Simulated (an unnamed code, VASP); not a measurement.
## Two plane-wave programs on MoS2

```
Mo S
1.0
    -1.57647   -2.73053    0.00000
     1.57647   -2.73053    0.00000
     0.26275   -0.45509   17.98960
Mo S
3 6
Cartesian
  0.0000 -5.4611 14.9919
  0.0000 -1.8204 2.9989
  0.0000 -3.6407 8.9954
  0.0000 -5.4611 10.5583
  0.0000 -1.8204 16.5548
  0.0000 -3.6407 4.5617
  0.0000 -5.4611 7.4310
  0.0000 -1.8204 13.4276
  0.0000 -3.6407 1.4345
```

Alike in both runs: task single point; functional PBE; dispersion D3(BJ); k mesh 10 × 10 × 2; occupations gaussian, width 0.05 eV; no spin polarisation.

|  | VASP | unnamed code |
| --- | --- | --- |
| version | VASP 6.6.1 | unnamed code |
| potentials or method | VASP PAW PBE potentials, release 64 (Mo_sv, S) | scalar-relativistic, plane waves, PAW |
| plane-wave cutoff (eV) | 520 | 420 |
| valence electrons in the cell | 78 | 78 |

```csv
,VASP,unnamed code,unnamed code less VASP
gap on the k mesh at the Fermi level (eV),0.79,0.77,-0.018
least direct gap on the mesh (eV),1.94,1.93,-0.014
pressure (GPa),0.0,0.1,+0.15
"traceless stress, the component that is largest in VASP (GPa)",-0.34,-0.34,0.000
rms of the force components (eV/Å),0.035,0.032,-0.0027
```

Atom by atom the forces differ by 0.006 eV/Å (rms over components).

Time and hardware:

|  | VASP | unnamed code |
| --- | --- | --- |
| wall time | not given | 13 s |
| run on | 1 core | 2 threads |
| processor | Intel Xeon Platinum 8559C (Emerald Rapids) | Intel Xeon 6975P-C (Granite Rapids) |
| launch command | `mpirun -np 1 vasp_std > vasp.out` | `dft run input.yaml --threads 2 --pin off --max-ram 5120MiB --backend cpu --events-out ev --progress --plain --runs-dir out` |

Each time is that of a single run on a shared host, so it is rough. A time includes anything else that the run computed. The unnamed code was a development build.
